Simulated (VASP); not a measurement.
# GaSb (P1) in VASP: a series of runs

GaSb is run at these levels: PBE; tasks: single point.

Program: VASP 6.6.1. These are calculated values, not measurements. Logs are shortened: lines on timing, memory, paths and dates and some standing lists are left out, and cuts for length are marked.

### Step 1. The cell of the first run

The typed cell holds 16 atoms: a = 8.955 Å, b = 8.955 Å, c = 8.955 Å, α = 60.00°, β = 60.00°, γ = 60.00°.

### Step 2. Single point, PBE

INCAR reads:

```
  ALGO = Normal
  EDIFF = 1E-7
  ENCUT = 520
  GGA = PE
  ISIF = 2
  ISMEAR = -1
  LASPH = T
  LCHARG = F
  LREAL = Auto
  LWAVE = F
  NBANDS = 86
  NELM = 80
  PREC = Accurate
  SIGMA = 0.02
```

KPOINTS reads:

```
k-points
0
Gamma
  2 2 2
```

POSCAR reads:

```
GaSb
1.0
    0.0000000000      6.3322730000      6.3322730000
    6.3322730000      0.0000000000      6.3322730000
    6.3322730000      6.3322730000      0.0000000000
Ga Sb
8 8
Direct
    0.0015565501     -0.0134908113      0.0047047087
   -0.0014380302      0.0090174571      0.5032560978
    0.0069839851      0.4962610582      0.0000476132
   -0.0090916800      0.4962175509      0.5054287773
    0.4966988947     -0.0008540377     -0.0065925774
    0.5006319216      0.0020270762      0.4960348361
    0.5125021458      0.4962375280      0.0002802311
    0.4873677272      0.5063975448      0.4998542388
    0.1211558630      0.1212228216      0.1272783091
    0.1229450310      0.1253283773      0.6284747199
    0.1318699462      0.6119495322      0.1316055862
    0.1131162538      0.6313803906      0.6215791707
    0.6376678643      0.1175192541      0.1152393461
    0.6281818551      0.1275200864      0.6219419156
    0.6319790698      0.6239985231      0.1215985160
    0.6199515561      0.6319252976      0.6199657690
```

Potentials or basis: VASP PAW PBE potentials, release 64 (Ga_d, Sb).

The run is started by

```
$ cat potpaw_PBE.64/Ga_d/POTCAR potpaw_PBE.64/Sb/POTCAR > POTCAR
$ mpirun -np 1 vasp_std > vasp.out
```

OUTCAR:

```text
EDIFF = 1E-7
   ENCUT = 520
   GGA = PE
   ISIF = 2
   ISMEAR = -1
   LASPH = T
   LREAL = Auto
   NELM = 80
   PREC = Accurate

 ion  position               nearest neighbor table
   1  0.002  0.987  0.005-  13 2.66  11 2.74  10 2.75   9 2.76
   2  0.999  0.009  0.503-  10 2.68  14 2.71   9 2.75  12 2.77
   3  0.007  0.496  0.000-  11 2.72  15 2.74   9 2.74  12 2.77
   4  0.991  0.496  0.505-  10 2.71  16 2.71  12 2.73  11 2.74
   5  0.497  0.999  0.993-  14 2.72  15 2.75   9 2.75  13 2.79
   6  0.501  0.002  0.496-  16 2.71  10 2.76  14 2.77  13 2.79
[... 8 lines left out ...]
  15  0.632  0.624  0.122-   7 2.70   3 2.74   5 2.75   8 2.77
  16  0.620  0.632  0.620-   6 2.71   4 2.71   8 2.77   7 2.78

  LATTYP: Found a face centered cubic cell.
 ALAT       =    12.6645460000

  Lattice vectors:

 A1 = (   0.0000000000,   6.3322730000,   6.3322730000)
 A2 = (   6.3322730000,   0.0000000000,   6.3322730000)
 A3 = (   6.3322730000,   6.3322730000,   0.0000000000)

Analysis of symmetry for initial positions (statically):
=====================================================================
 Subroutine PRICEL returns:
 Original cell was already a primitive cell.

 Routine SETGRP: Setting up the symmetry group for a
 face centered cubic supercell.

 Subroutine GETGRP returns: Found  1 space group operations
 (whereof  1 operations were pure point group operations)
 out of a pool of 48 trial point group operations.

The static configuration has the point symmetry C_1 .

Analysis of symmetry for dynamics (positions and initial velocities):
=====================================================================
 Subroutine PRICEL returns:
 Original cell was already a primitive cell.

 Routine SETGRP: Setting up the symmetry group for a
 face centered cubic supercell.

 Subroutine GETGRP returns: Found  1 space group operations
 (whereof  1 operations were pure point group operations)
 out of a pool of 48 trial point group operations.

The dynamic configuration has the point symmetry C_1 .

 Subroutine INISYM returns: Found  1 space group operations
 (whereof  1 operations are pure point group operations),
 and found     1 'primitive' translations

----------------------------------------------------------------------------------------

[... 104 lines left out ...]
   LREAL  =      T    real-space projection
   EDIFFG = 0.1E-05   stopping-criterion for IOM
   NSW    =      0    number of steps for IOM
   IBRION =     -1    ionic relax: 0-MD 1-quasi-New 2-CG
   NFREE  =      0    steps in history (QN), initial steepest desc. (CG)
   ISIF   =      2    stress and relaxation
   ISYM   =      2    0-nonsym 1-usesym 2-fastsym
   POTIM  = 0.5000    time-step for ionic-motion
   TEBEG  =    0.0;   TEEND  =   0.0 temperature during run
   PSTRESS=    0.0 pullay stress
   NELECT =     144.0000    total number of electrons
   NUPDOWN=      -1.0000    fix difference up-down
   EMIN   =  10.00;   EMAX   =-10.00  energy-range for DOS
   EFERMI =   0.00;   METHOD = LEGACY
   ISMEAR =    -1;   SIGMA  =   0.02  broadening in eV -4-tet -1-fermi 0-gaus
   EFERMI_NEDOS =   21; number of points for ismear=-14 and -15
   IALGO  =     38    algorithm
   IMIX   =      4    mixing-type and parameters
     AMIX     =   0.40;   BMIX     =  1.00
     AMIX_MAG =   1.60;   BMIX_MAG =  1.00
  volume/ion in A,a.u.               =      31.74       214.18
  Fermi-wavevector in a.u.,A,eV,Ry     =   1.075539  2.032473 15.738994  1.156783
  Thomas-Fermi vector in A             =   2.211398
   LORBIT       =      0    0 simple, 1 ext, 2 COOP (PROOUT), +10 PAW based schemes
   GGA     = PE    functional components
   LHFCALC =     F    Hartree Fock is set to
   AEXX    =    0.0000 exact exchange contribution
   IVDW    =     0    specifies the selected vdW correction
   LEPSILON=     F    determine dielectric tensor
   LRPA    =     F    only Hartree local field effects (RPA)
 non-spin polarized calculation
  energy-cutoff  :      520.00
  volume of cell :      507.82
 maximum number of plane-waves:     13720
 NGX is ok and might be reduce to    70
   NGX = 33   NGY = 33   NGZ = 33

 number of electron     144.0000000 magnetization

 Free energy of the ion-electron system (eV)
  ---------------------------------------------------
  ext. energy  EPLUGINS =         0.00000000
  ---------------------------------------------------
  free energy    TOTEN  =       -57.32203830 eV

  energy without entropy =      -57.31617078  energy(sigma->0) =      -57.31910454

 E-fermi :   3.9347     XC(G=0):  -8.6169

 val. band max:        3.9074299570   @ k =   0.0000   0.0000   0.0000
 cond. band min:       3.9590610731   @ k =   0.0000   0.0000   0.0000
 fundamental gap:      0.0516311161
 Fermi energy:         3.9346601653

 k-point     1 :       0.0000    0.0000    0.0000
  band No.  band energies     occupation
      1     -11.0361      2.00000
      2     -11.0310      2.00000
      3     -11.0253      2.00000
      4     -11.0219      2.00000
      5     -11.0145      2.00000
      6     -11.0111      2.00000
[... 685 lines left out ...]
     83       8.0089      0.00000
     84       8.0302      0.00000
 [bands above 84 left out]

------------------------ aborting loop because EDIFF is reached ----------------------------------------

  FORCE on cell =-STRESS in cart. coord.  units (eV):
  Direction    XX          YY          ZZ          XY          YZ          ZX
  --------------------------------------------------------------------------------------
  -------------------------------------------------------------------------------------
  Total       -4.9627947     -5.0102276     -4.9694597     -0.3636439      0.6741825      0.2262039
  in kB      -15.6577014    -15.8073529    -15.6787296     -1.1473026      2.1270571      0.7136770
  external PRESSURE =     -15.7145946 kB  Pullay stress =       0.0000000 kB

 VOLUME and BASIS-vectors are now :
 -----------------------------------------------------------------------------
  energy-cutoff  :      520.00
  volume of cell :      507.82
      direct lattice vectors                 reciprocal lattice vectors
     0.000000000  6.332273000  6.332273000    -0.078960588  0.078960588  0.078960588
     6.332273000  0.000000000  6.332273000     0.078960588 -0.078960588  0.078960588
     6.332273000  6.332273000  0.000000000     0.078960588  0.078960588 -0.078960588

 POSITION                                       TOTAL-FORCE (eV/Angst)
 -----------------------------------------------------------------------------------
      6.27664      0.03965      6.25670        -0.062447      0.203167      0.178017
      3.24386      9.50992      6.38027        -0.328403     -0.094088     -0.198696
      3.14276      0.04453      3.18669        -0.077188     -0.118365     -0.048068
      6.34270      9.47522      9.41689         0.066502     -0.057847      0.125483
     12.61739      9.43576      9.47210         0.165071      0.206783      0.033134
      3.15386      6.31117      3.18297         0.037612     -0.051586      0.225168
[... 8 lines left out ...]
      4.72132      4.77186      7.95319         0.146444      0.051194     -0.004641
      7.92732      7.85149      7.92723        -0.028722      0.100789     -0.298296
 -----------------------------------------------------------------------------------
    total drift:                                0.004291      0.001749      0.007580

  FREE ENERGIE OF THE ION-ELECTRON SYSTEM (eV)
  ---------------------------------------------------
  free  energy   TOTEN  =       -57.3220383016 eV

  energy  without entropy=      -57.3161707820  energy(sigma->0) =      -57.31910454
```

OSZICAR:

```text
N       E                     dE             d eps       ncg     rms          rms(c)
DAV:   1     0.133695435947E+04    0.13370E+04   -0.59848E+04  1454   0.204E+03
DAV:   2     0.191707118736E+03   -0.11452E+04   -0.11129E+04  1480   0.567E+02
DAV:   3    -0.370454534188E+02   -0.22875E+03   -0.21535E+03  1632   0.182E+02
DAV:   4    -0.567183801324E+02   -0.19673E+02   -0.19021E+02  1650   0.500E+01
DAV:   5    -0.576900907797E+02   -0.97171E+00   -0.96684E+00  1912   0.119E+01    0.839E+00
DAV:   6    -0.573745216229E+02    0.31557E+00   -0.95235E-01  1920   0.600E+00    0.474E+00
DAV:   7    -0.573028905696E+02    0.71631E-01   -0.39877E-01  1528   0.230E+00    0.937E-01
DAV:   8    -0.573157997566E+02   -0.12909E-01   -0.61913E-02  1474   0.188E+00    0.192E-01
DAV:   9    -0.573200611338E+02   -0.42614E-02   -0.13223E-02  1696   0.124E+00    0.103E-01
DAV:  10    -0.573212710989E+02   -0.12100E-02   -0.19235E-03  1698   0.445E-01    0.530E-02
DAV:  11    -0.573220010881E+02   -0.72999E-03   -0.14566E-03  1636   0.218E-01    0.149E-02
DAV:  12    -0.573220266127E+02   -0.25525E-04   -0.17680E-04  1596   0.158E-01    0.763E-03
DAV:  13    -0.573220337287E+02   -0.71161E-05   -0.44815E-05  1698   0.596E-02    0.402E-03
DAV:  14    -0.573220365702E+02   -0.28415E-05   -0.91157E-06  1648   0.318E-02    0.192E-03
DAV:  15    -0.573220380050E+02   -0.14348E-05   -0.31455E-06  1620   0.121E-02    0.721E-04
DAV:  16    -0.573220382516E+02   -0.24660E-06   -0.38340E-07  1330   0.671E-03    0.297E-04
DAV:  17    -0.573220383016E+02   -0.49979E-07   -0.99143E-08   860   0.319E-03
   1 F= -.57322038E+02 E0= -.57319105E+02  d E =-.586752E-02
```

Wall time 28 min (1 thread of Oxide Virtual Turin-like, shared host); peak memory 0.74 GiB.

Results:

| Quantity | Value |
| --- | --- |
| Free energy | -57.3220 eV |
| Pressure | -1.6 GPa |
| Largest force | 0.582 eV/Å |
| Band gap on the k mesh | 0.05 eV |

Forces in eV/Å, atoms in the order of the input:
```
Ga  -0.062  0.203  0.178
Ga  -0.328 -0.094 -0.199
Ga  -0.077 -0.118 -0.048
Ga   0.067 -0.058  0.125
Ga   0.165  0.207  0.033
Ga   0.038 -0.052  0.225
Ga  -0.158 -0.194 -0.192
Ga  -0.070  0.119  0.047
Sb  -0.075  0.031  0.117
Sb  -0.031  0.253  0.132
Sb  -0.104 -0.015  0.207
Sb   0.093  0.230  0.081
Sb   0.372 -0.299 -0.333
Sb   0.055 -0.364 -0.069
Sb   0.146  0.051 -0.005
Sb  -0.029  0.101 -0.298
```

Caveat: the k points lie up to 0.43 Å⁻¹ apart; the atoms stand as in a frame of molecular dynamics; semilocal functionals underestimate gaps, and a narrow one can read as zero; spin-orbit coupling is left out, which moves the levels of the heavy elements. A k mesh can miss the band edges.

### Step 3. Single point, PBE

This run uses another cell than the first one, of 30.24 Å³/atom.

INCAR reads:

```
ALGO     = Normal         # electronic algorithm
EDIFF    = 1E-6           # SCF threshold, eV
ENCUT    = 520            # plane-wave cutoff, eV
GGA      = PE             # functional
ISIF     = 2              # what is computed and relaxed
ISMEAR   = -1             # smearing method
LASPH    = T              # aspherical terms in the spheres
LCHARG   = T              # write CHGCAR
LELF     = T              # ELF
LREAL    = Auto         
LVHAR    = T            
LWAVE    = F              # write WAVECAR
NBANDS   = 86             # bands
NELM     = 60             # most SCF steps
PREC     = Accurate       # precision mode
SIGMA    = 0.02           # smearing width, eV
```

KPOINTS is that of step 2.

POSCAR reads:

```
GaSb
1.0
    0.0000000000      6.2309200000      6.2309200000
    6.2309200000      0.0000000000      6.2309200000
    6.2309200000      6.2309200000      0.0000000000
Ga Sb
8 8
Direct
    0.0012905799     -0.0047422371      0.0052078184
   -0.0016985453     -0.0005926091      0.4998697624
   -0.0115097770      0.4996266201      0.0071218215
    0.0052156824      0.4998970457      0.5007145815
    0.4931954671      0.0074771462     -0.0036234617
    0.4974740488      0.0023890533      0.4972727944
    0.4960194482      0.4965213002      0.0090794778
    0.5068379950      0.5080139048      0.4938405565
    0.1252542161      0.1252405744      0.1253694479
    0.1237602954      0.1271467937      0.6243961566
    0.1267307236      0.6235153075      0.1235377761
    0.1220953728      0.6187876750      0.6321706104
    0.6268864790      0.1249387731      0.1235033510
    0.6285651236      0.1241673782      0.6222288201
    0.6200261759      0.6281891759      0.1313180879
    0.6239186188      0.6325863596      0.6175036752
```

Potentials or basis: VASP PAW PBE potentials, release 64 (Ga_d, Sb).

The run is started by

```
$ cat potpaw_PBE.64/Ga_d/POTCAR potpaw_PBE.64/Sb/POTCAR > POTCAR
$ mpirun -np 1 vasp_std > vasp.out
```

Wall time 25 min (1 thread of Oxide Virtual Turin-like, shared host); peak memory 0.73 GiB.

It converged, with:

| Property | Result |
| --- | --- |
| Free energy | -57.3802 eV |
| Pressure | 0.5 GPa |
| Largest force | 0.845 eV/Å |
| Band gap on the k mesh | 0.02 eV |

Forces in eV/Å, atoms in the order of the input:
```
Ga  -0.058 -0.191  0.178
Ga  -0.077  0.301 -0.026
Ga  -0.087  0.188  0.260
Ga   0.003 -0.360 -0.202
Ga  -0.125  0.325  0.177
Ga   0.164  0.008  0.117
Ga  -0.238 -0.180  0.439
Ga   0.143  0.113 -0.825
Sb   0.121 -0.134 -0.177
Sb  -0.038  0.073 -0.187
Sb   0.060 -0.021 -0.261
Sb   0.064  0.121  0.516
Sb  -0.093 -0.069 -0.097
Sb   0.182 -0.333  0.028
Sb  -0.221 -0.556  0.132
Sb   0.201  0.715 -0.070
```

Stress tensor (GPa, compression positive):
```
 0.51 -0.07 -0.04
-0.07  0.48  0.19
-0.04  0.19  0.44
```

Levels at points of the mesh, in eV from the valence-band top:
| k point | band 68 | band 69 | band 70 | band 71 | band 72 | band 73 | band 74 | band 75 | band 76 | band 77 |
| --- | --- | --- | --- | --- | --- | --- | --- | --- | --- | --- |
| (0.00, 0.00, 0.00) | -1.03 | -1.00 | -0.36 | -0.03 | 0.00 | 0.02 | 0.24 | 0.27 | 0.29 | 0.30 |
| (0.50, 0.00, 0.00) | -1.79 | -0.68 | -0.66 | -0.63 | -0.63 | 0.67 | 0.67 | 1.49 | 1.54 | 1.59 |
| (0.00, 0.50, 0.00) | -1.80 | -0.72 | -0.69 | -0.61 | -0.59 | 0.64 | 0.65 | 1.48 | 1.52 | 1.57 |
| (0.00, 0.00, 0.50) | -1.78 | -0.79 | -0.69 | -0.62 | -0.55 | 0.58 | 0.69 | 1.47 | 1.53 | 1.56 |
| (0.50, 0.50, 0.50) | -1.77 | -0.76 | -0.72 | -0.59 | -0.54 | 0.62 | 0.69 | 1.47 | 1.54 | 1.56 |
| (0.50, 0.50, 0.00) | -1.53 | -1.18 | -1.15 | -1.12 | -1.10 | 1.25 | 1.28 | 1.84 | 1.86 | 1.88 |
| (0.00, 0.50, 0.50) | -1.52 | -1.19 | -1.16 | -1.12 | -1.08 | 1.26 | 1.27 | 1.85 | 1.86 | 1.87 |
| (0.50, 0.00, 0.50) | -1.53 | -1.19 | -1.16 | -1.11 | -1.09 | 1.26 | 1.27 | 1.85 | 1.86 | 1.88 |

Caveat: the k points lie up to 0.44 Å⁻¹ apart; the atoms stand as in a frame of molecular dynamics; semilocal functionals underestimate gaps, and a narrow one can read as zero; spin-orbit coupling is left out, which moves the levels of the heavy elements.

(Part 1 of 2 ends here.)
